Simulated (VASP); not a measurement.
# Sr8Ti8O23 (a cell with a defect) in VASP: further runs, part 2 of 2

VASP 6.6.1. The steps go on from the part before.

**5. Single point, PBEsol**

Input file INCAR:

```
PREC = Accurate
ENCUT = 520
EDIFF = 1E-6
ISMEAR = 0
SIGMA = 0.02
LREAL = Auto
LASPH = T
NELM = 60
ALGO = Normal
ISIF = 2
LWAVE = F
LCHARG = F
GGA = PS
NELECT = 312.0
NBANDS = 182
LUSENCCL = F
```

Input file KPOINTS:

```
Automatic mesh
0
Gamma
  2 2 2
  0.5 0.5 0.5
```

Input file POSCAR:

```
Sr8Ti8O23
1.0
    0.0000000000     -7.7822504618      0.0000000000
    0.0000000000      0.0000000000     -7.7822504618
    7.7822504618      0.0000000000      0.0000000000
Sr Ti O
8 8 23
Direct
    0.0000000000     -0.0085980271      0.5085979974
    0.0000000000      0.5085979974      0.5085979974
    0.4999999703     -0.0087770241      0.5087769944
    0.4999999703      0.5087769944      0.5087769944
    0.0000000000     -0.0085980271     -0.0085980271
    0.0000000000      0.5085979974     -0.0085980271
    0.4999999703     -0.0087770241     -0.0087770241
    0.4999999703      0.5087769944     -0.0087770241
    0.2664049442      0.2500000494      0.2500000494
    0.2461167254      0.7500000197      0.2500000494
    0.7335949965      0.2500000494      0.2500000494
    0.7538833437      0.7500000197      0.2500000494
    0.2461167254      0.2500000494      0.7500000197
    0.2504188229      0.7500000197      0.7500000197
    0.7538833437      0.2500000494      0.7500000197
    0.7495811178      0.7500000197      0.7500000197
    0.2312378674      0.2500000494      0.4932132445
    0.0000000000      0.7500000197      0.2500000494
    0.4999999703      0.2500000494      0.2500000494
    0.4999999703      0.7500000197      0.2500000494
    0.0000000000      0.2500000494      0.7500000197
    0.0000000000      0.7500000197      0.7500000197
    0.4999999703      0.2500000494      0.7500000197
    0.4999999703      0.7500000197      0.7500000197
    0.2312378674      0.4932132445      0.2500000494
    0.2312378674      1.0067867950      0.2500000494
    0.7687622018      0.4932132445      0.2500000494
    0.7687622018      1.0067867950      0.2500000494
    0.2518231724      0.4995364797      0.7500000197
    0.2518231724      1.0004635598      0.7500000197
    0.7481767682      0.4995364797      0.7500000197
    0.7481767682      1.0004635598      0.7500000197
    0.2312378674      0.2500000494      0.0067868543
    0.2518231724      0.7500000197      0.0004634906
    0.7687622018      0.2500000494      0.0067868543
    0.7481767682      0.7500000197      0.0004634906
    0.2518231724      0.7500000197      0.4995364797
    0.7687622018      0.2500000494      0.4932132445
    0.7481767682      0.7500000197      0.4995364797
```

Launch:

```
cat potpaw_PBE.64/Sr_sv/POTCAR potpaw_PBE.64/Ti_sv/POTCAR potpaw_PBE.64/O/POTCAR > POTCAR
mpirun -np 1 vasp_std > vasp.out
```

Wall time 71 s (1 × NVIDIA H100 80GB with 1 thread of AMD EPYC 7R13 (Zen 3), shared host); peak memory 1.5 GiB.

Results (log left out):

* Free energy: -338.0414 eV
* Largest force: 0.055 eV/Å

Forces on the atoms (eV/Å):
```
Sr  -0.011  0.000 -0.011
Sr  -0.011  0.000  0.011
Sr  -0.022  0.000 -0.022
Sr  -0.022  0.000  0.022
Sr   0.011  0.000 -0.011
Sr   0.011  0.000  0.011
Sr   0.022  0.000 -0.022
Sr   0.022  0.000  0.022
Ti   0.000  0.055  0.000
Ti   0.000 -0.034  0.000
Ti   0.000 -0.055  0.000
Ti   0.000  0.034  0.000
Ti   0.000 -0.034  0.000
Ti   0.000  0.008  0.000
Ti   0.000  0.034  0.000
Ti   0.000 -0.008  0.000
O    0.028 -0.001  0.000
O    0.000  0.000  0.000
O    0.000  0.000  0.000
O    0.000  0.000  0.000
O    0.000  0.000  0.000
O    0.000  0.000  0.000
O    0.000  0.000  0.000
O    0.000  0.000  0.000
O    0.000 -0.001 -0.028
O    0.000 -0.001  0.028
O    0.000  0.001 -0.028
O    0.000  0.001  0.028
O    0.000 -0.002 -0.009
O    0.000 -0.002  0.009
O    0.000  0.002 -0.009
O    0.000  0.002  0.009
O   -0.028 -0.001  0.000
O   -0.009 -0.002  0.000
O   -0.028  0.001  0.000
O   -0.009  0.002  0.000
O    0.009 -0.002  0.000
O    0.028  0.001  0.000
O    0.009  0.002  0.000
```

Levels at points of the mesh, in eV from the Fermi level:
```tsv
k point	band 152	band 153	band 154	band 155	band 156	band 157	band 158	band 159	band 160	band 161
(0.25, 0.25, 0.25)	-0.54	-0.27	-0.25	-0.14	-0.10	2.44	2.51	2.55	2.61	2.64
```

Caveat: the cell carries a net charge on a neutralising background, which shifts energy and pressure; the cell is charged against a uniform background, so pressure and absolute levels hang on convention; the PAW data sets were made with another functional, which shifts forces and pressure a little.

**6. Relaxation of the atoms, PBEsol (atoms taken out)**

Input file INCAR:

```
  PREC = Accurate
  ENCUT = 520
  EDIFF = 1E-7
  ISMEAR = 0
  SIGMA = 0.02
  LREAL = Auto
  LASPH = T
  NELM = 80
  ALGO = Normal
  ISIF = 2
  LWAVE = F
  LCHARG = F
  GGA = PS
  IBRION = 2
  NSW = 80
  EDIFFG = -0.02
  NELECT = 312.0
  LUSENCCL = F
```

KPOINTS is that of step 5.

Input file POSCAR:

```
Sr8Ti8O23
1.0
    0.0000000000     -7.7822504618      0.0000000000
    0.0000000000      0.0000000000     -7.7822504618
    7.7822504618      0.0000000000      0.0000000000
Sr Ti O
8 8 23
Direct
    0.0000000000      0.0000000000      0.5000000000
    0.0000000000      0.5000000000      0.5000000000
    0.5000000000      0.0000000000      0.5000000000
    0.5000000000      0.5000000000      0.5000000000
    0.0000000000      0.0000000000      0.0000000000
    0.0000000000      0.5000000000      0.0000000000
    0.5000000000      0.0000000000      0.0000000000
    0.5000000000      0.5000000000      0.0000000000
    0.2500000000      0.2500000000      0.2500000000
    0.2500000000      0.7500000000      0.2500000000
    0.7500000000      0.2500000000      0.2500000000
    0.7500000000      0.7500000000      0.2500000000
    0.2500000000      0.2500000000      0.7500000000
    0.2500000000      0.7500000000      0.7500000000
    0.7500000000      0.2500000000      0.7500000000
    0.7500000000      0.7500000000      0.7500000000
    0.0000000000      0.2500000000      0.2500000000
    0.0000000000      0.7500000000      0.2500000000
    0.5000000000      0.2500000000      0.2500000000
    0.5000000000      0.7500000000      0.2500000000
    0.0000000000      0.2500000000      0.7500000000
    0.0000000000      0.7500000000      0.7500000000
    0.5000000000      0.2500000000      0.7500000000
    0.5000000000      0.7500000000      0.7500000000
    0.2500000000      0.5000000000      0.2500000000
    0.2500000000      1.0000000000      0.2500000000
    0.7500000000      0.5000000000      0.2500000000
    0.7500000000      1.0000000000      0.2500000000
    0.2500000000      0.5000000000      0.7500000000
    0.2500000000      1.0000000000      0.7500000000
    0.7500000000      0.5000000000      0.7500000000
    0.7500000000      1.0000000000      0.7500000000
    0.2500000000      0.2500000000      0.0000000000
    0.2500000000      0.7500000000      0.0000000000
    0.7500000000      0.2500000000      0.0000000000
    0.7500000000      0.7500000000      0.0000000000
    0.2500000000      0.7500000000      0.5000000000
    0.7500000000      0.2500000000      0.5000000000
    0.7500000000      0.7500000000      0.5000000000
```

Potentials or basis: VASP PAW PBE potentials, release 64 (Sr_sv, Ti_sv, O).

Launch:

```
cat potpaw_PBE.64/Sr_sv/POTCAR potpaw_PBE.64/Ti_sv/POTCAR potpaw_PBE.64/O/POTCAR > POTCAR
mpirun -np 1 vasp_std > vasp.out
```

Wall time 13 min (1 × NVIDIA H100 80GB with 1 thread of AMD EPYC 7R13 (Zen 3), shared host); peak memory 1.5 GiB.

Results (log left out):

```
Free energy                  : -338.0418 eV
Energy gained by relaxing    : 50.5 meV/atom
Ionic steps                  : 15
Largest force after relaxing : 0.012 eV/Å
```

Forces in eV/Å, atoms in the order of the input:
```
Sr   0.000  0.000  0.000
Sr   0.000  0.000  0.000
Sr   0.000  0.000  0.000
Sr   0.000  0.000  0.000
Sr   0.000  0.009  0.009
Sr   0.000  0.009 -0.009
Sr   0.000 -0.009  0.009
Sr   0.000 -0.009 -0.009
Ti  -0.008  0.000  0.000
Ti   0.002  0.000  0.000
Ti   0.002  0.000  0.000
Ti   0.002  0.000  0.000
Ti   0.008  0.000  0.000
Ti  -0.002  0.000  0.000
Ti  -0.002  0.000  0.000
Ti  -0.002  0.000  0.000
O    0.003 -0.010  0.000
O   -0.005 -0.003  0.000
O    0.003  0.010  0.000
O   -0.005  0.003  0.000
O   -0.003 -0.010  0.000
O    0.005 -0.003  0.000
O   -0.003  0.010  0.000
O    0.005  0.003  0.000
O    0.003  0.000  0.010
O    0.003  0.000 -0.010
O   -0.005  0.000  0.003
O   -0.005  0.000 -0.003
O   -0.003  0.000  0.010
O   -0.003  0.000 -0.010
O    0.005  0.000  0.003
O    0.005  0.000 -0.003
O    0.000  0.000  0.000
O    0.000  0.000  0.000
O    0.000  0.000  0.000
O    0.000  0.000  0.000
O    0.000  0.000  0.000
O    0.000  0.000  0.000
O    0.000  0.000  0.000
```

The path:
```csv
step,energy change (eV),largest force (eV/Å),pressure (GPa)
1,0.0000,4.5755,-6.08
2,-1.3704,3.0905,-3.97
3,-1.6037,0.5297,-4.78
4,-1.7954,0.3981,-4.95
5,-1.8776,0.6146,-5.05
6,-1.9136,0.4210,-5.26
7,-1.9284,0.2231,-5.18
8,-1.9509,0.1839,-5.24
9,-1.9581,0.3036,-5.29
10,-1.9684,0.0366,-5.38
11,-1.9684,0.0358,-5.38
12,-1.9687,0.0282,-5.39
13,-1.9687,0.0343,-5.40
14,-1.9687,0.0258,-5.39
15,-1.9689,0.0121,-5.39
```

Final structure:
```
Sr Ti O
1.0
     0.00000   -7.78225    0.00000
     0.00000    0.00000   -7.78225
     7.78225    0.00000    0.00000
Sr Ti O
8 8 23
Direct
  0.99133 0.99133 0.50000
  0.99133 0.50867 0.50000
  0.50867 0.99133 0.50000
  0.50867 0.50867 0.50000
  0.99174 0.99174 0.00000
  0.99174 0.50826 0.00000
  0.50826 0.99174 0.00000
  0.50826 0.50826 0.00000
  0.25000 0.25000 0.23389
  0.25000 0.75000 0.25373
  0.75000 0.25000 0.25373
  0.75000 0.75000 0.24943
  0.25000 0.25000 0.76611
  0.25000 0.75000 0.74627
  0.75000 0.25000 0.74627
  0.75000 0.75000 0.75057
  0.00664 0.25000 0.26854
  0.00045 0.75000 0.24820
  0.49336 0.25000 0.26854
  0.49955 0.75000 0.24820
  0.00664 0.25000 0.73146
  0.00045 0.75000 0.75180
  0.49336 0.25000 0.73146
  0.49955 0.75000 0.75180
  0.25000 0.49336 0.26854
  0.25000 0.00664 0.26854
  0.75000 0.49955 0.24820
  0.75000 0.00045 0.24820
  0.25000 0.49336 0.73146
  0.25000 0.00664 0.73146
  0.75000 0.49955 0.75180
  0.75000 0.00045 0.75180
  0.25000 0.25000 0.00000
  0.25000 0.75000 0.00000
  0.75000 0.25000 0.00000
  0.75000 0.75000 0.00000
  0.25000 0.75000 0.50000
  0.75000 0.25000 0.50000
  0.75000 0.75000 0.50000
```

Levels at points of the mesh, in eV from the Fermi level:
| k point | band 153 | band 154 | band 155 | band 156 | band 157 | band 158 | band 159 | band 160 |
| --- | --- | --- | --- | --- | --- | --- | --- | --- |
| (0.25, 0.25, 0.25) | -0.37 | -0.35 | -0.25 | -0.21 | 2.33 | 2.40 | 2.44 | 2.51 |

Caveat: the cell carries a net charge on a neutralising background, which shifts energy and pressure; the cell differs from its parent crystal (atoms taken out); the cell is charged against a uniform background, so pressure and absolute levels hang on convention; the PAW data sets were made with another functional, which shifts forces and pressure a little.

**7. Relaxation of the atoms, PBEsol (atoms taken out)**

Input file INCAR:

```
ALGO = Normal
EDIFF = 1E-6
EDIFFG = -0.02
ENCUT = 520
GGA = PS
IBRION = 2
ISIF = 2
ISMEAR = 0
LASPH = T
LCHARG = F
LREAL = Auto
LUSENCCL = F
LWAVE = F
NELECT = 312.0
NELM = 80
NSW = 80
PREC = Accurate
SIGMA = 0.02
```

KPOINTS is that of step 6.

Changes to POSCAR since step 6:

```diff
@@ -24,3 +24,3 @@
     0.7500000000      0.7500000000      0.7500000000
-    0.0000000000      0.2500000000      0.2500000000
+    0.2500000000      0.2500000000      0.5000000000
     0.0000000000      0.7500000000      0.2500000000
```

Launch:

```
cat potpaw_PBE.64/Sr_sv/POTCAR potpaw_PBE.64/Ti_sv/POTCAR potpaw_PBE.64/O/POTCAR > POTCAR
mpirun -np 1 vasp_std > vasp.out
```

It took 12 min on 1 × NVIDIA H100 80GB with 1 thread of AMD EPYC 7R13 (Zen 3), shared host; peak memory 1.5 GiB.

It converged, with:

```yaml
Free_energy: -338.0418 eV
Energy_gained_by_relaxing: 50.5 meV/atom
Ionic_steps: 16
Largest_force_after_relaxing: 0.015 eV/Å
```

Forces on the atoms (eV/Å):
```
Sr  -0.001  0.000 -0.001
Sr  -0.001  0.000  0.001
Sr   0.009  0.000  0.009
Sr   0.009  0.000 -0.009
Sr   0.001  0.000 -0.001
Sr   0.001  0.000  0.001
Sr  -0.009  0.000  0.009
Sr  -0.009  0.000 -0.009
Ti   0.000 -0.015  0.000
Ti   0.000 -0.004  0.000
Ti   0.000  0.015  0.000
Ti   0.000  0.004  0.000
Ti   0.000 -0.004  0.000
Ti   0.000  0.005  0.000
Ti   0.000  0.004  0.000
Ti   0.000 -0.005  0.000
O   -0.005  0.006  0.000
O    0.000  0.000  0.000
O    0.000  0.000  0.000
O    0.000  0.000  0.000
O    0.000  0.000  0.000
O    0.000  0.000  0.000
O    0.000  0.000  0.000
O    0.000  0.000  0.000
O    0.000  0.006  0.005
O    0.000  0.006 -0.005
O    0.000 -0.006  0.005
O    0.000 -0.006 -0.005
O    0.000 -0.004  0.002
O    0.000 -0.004 -0.002
O    0.000  0.004  0.002
O    0.000  0.004 -0.002
O    0.005  0.006  0.000
O    0.002 -0.004  0.000
O    0.005 -0.006  0.000
O    0.002  0.004  0.000
O   -0.002 -0.004  0.000
O   -0.005 -0.006  0.000
O   -0.002  0.004  0.000
```

Step by step:
```
step  energy change (eV)  largest force (eV/Å)  pressure (GPa)
   1              0.0000                4.5752           -6.09
   2             -1.3705                3.0898           -3.97
   3             -1.6037                0.5299           -4.78
   4             -1.7954                0.4004           -4.94
   5             -1.8772                0.6207           -5.05
   6             -1.9124                0.4412           -5.25
   7             -1.9281                0.2283           -5.18
   8             -1.9508                0.1861           -5.23
   9             -1.9577                0.3263           -5.29
  10             -1.9679                0.0699           -5.38
  11             -1.9681                0.0479           -5.39
  12             -1.9681                0.0482           -5.39
  13             -1.9686                0.0343           -5.39
  14             -1.9687                0.0336           -5.39
  15             -1.9687                0.0274           -5.39
  16             -1.9689                0.0147           -5.39
```

Final structure:
```
Sr Ti O
1.0
     0.00000   -7.78225    0.00000
     0.00000    0.00000   -7.78225
     7.78225    0.00000    0.00000
Sr Ti O
8 8 23
Direct
  0.00000 0.99130 0.50870
  0.00000 0.50870 0.50870
  0.50000 0.99177 0.50823
  0.50000 0.50823 0.50823
  0.00000 0.99130 0.99130
  0.00000 0.50870 0.99130
  0.50000 0.99177 0.99177
  0.50000 0.50823 0.99177
  0.26610 0.25000 0.25000
  0.24626 0.75000 0.25000
  0.73390 0.25000 0.25000
  0.75374 0.75000 0.25000
  0.24626 0.25000 0.75000
  0.25059 0.75000 0.75000
  0.75374 0.25000 0.75000
  0.74941 0.75000 0.75000
  0.23154 0.25000 0.49335
  0.00000 0.75000 0.25000
  0.50000 0.25000 0.25000
  0.50000 0.75000 0.25000
  0.00000 0.25000 0.75000
  0.00000 0.75000 0.75000
  0.50000 0.25000 0.75000
  0.50000 0.75000 0.75000
  0.23154 0.49335 0.25000
  0.23154 0.00665 0.25000
  0.76846 0.49335 0.25000
  0.76846 0.00665 0.25000
  0.25178 0.49955 0.75000
  0.25178 0.00045 0.75000
  0.74822 0.49955 0.75000
  0.74822 0.00045 0.75000
  0.23154 0.25000 0.00665
  0.25178 0.75000 0.00045
  0.76846 0.25000 0.00665
  0.74822 0.75000 0.00045
  0.25178 0.75000 0.49955
  0.76846 0.25000 0.49335
  0.74822 0.75000 0.49955
```

Levels at points of the mesh, in eV from the Fermi level:
| k point | band 154 | band 155 | band 156 | band 157 | band 158 | band 159 |
| --- | --- | --- | --- | --- | --- | --- |
| (0.25, 0.25, 0.25) | -0.35 | -0.25 | -0.20 | 2.33 | 2.40 | 2.44 |

Caveat: the cell carries a net charge on a neutralising background, which shifts energy and pressure; the cell differs from its parent crystal (atoms taken out); the cell is charged against a uniform background, so pressure and absolute levels hang on convention; the PAW data sets were made with another functional, which shifts forces and pressure a little.
